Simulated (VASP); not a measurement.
Write the native input for VASP 6.6.1 that does the following.

```
Task                   : single point
Functional             : PBE
Potentials or basis    : VASP PAW PBE potentials, release 64 (Au)
Cutoff                 : 520 eV
k mesh                 : 1 × 1 × 14
Occupations            : gaussian, width 0.05 eV
Spin                   : collinear spin
Starting moments       : [0.5, 0.5] μB
Dipole correction      : no
Further INCAR settings : ALGO = Normal; EDIFF = 1e-06; NBANDS = 22
```

The structure of Au lies in POSCAR:

```
Au
1.0
   10.2000000000      0.0000000000      0.0000000000
    0.0000000000      9.3000000000      0.0000000000
    0.0000000000      0.0000000000      4.6813396690
Au
2
Direct
    0.4510584459      0.5000000000      0.0000000000
    0.5489415541      0.5000000000      0.5000000000
```

One way to write it, as run:

INCAR

```
SYSTEM = Au
PREC = Accurate ; ENCUT = 520
EDIFF = 1E-6 ; ISMEAR = 0
SIGMA = 0.05 ; LREAL = .False.
LASPH = .True. ; NELM = 150
ALGO = Normal ; ISIF = 2
LWAVE = .False. ; LCHARG = .False.
ISPIN = 2 ; MAGMOM = 0.5 0.5
LORBIT = 11 ; LMAXMIX = 4
GGA = PE ; NBANDS = 22
```

KPOINTS

```
regular mesh
0
Gamma
  1 1 14
  0 0 0
```

Potentials or basis: VASP PAW PBE potentials, release 64 (Au).

Run with:

```sh
$ cat potpaw_PBE.64/Au/POTCAR > POTCAR
$ mpirun -np 1 vasp_std > vasp.out
```

Results of the run:

```yaml
Largest_force: 0.005 eV/Å
Band_gap_on_the_k_mesh: zero (filled and empty bands touch)
Net_moment: 0.00 μB per cell
Valence_electrons_inside_the_program's_atomic_spheres: Au 9.60
```

Caveat: spin-orbit coupling is left out, which moves the levels of the heavy elements.

Wall time 2.1 min on 1 thread of Intel(R) Xeon(R) 6975P-C (Granite Rapids), with other jobs on the host, peak memory 0.67 GiB.
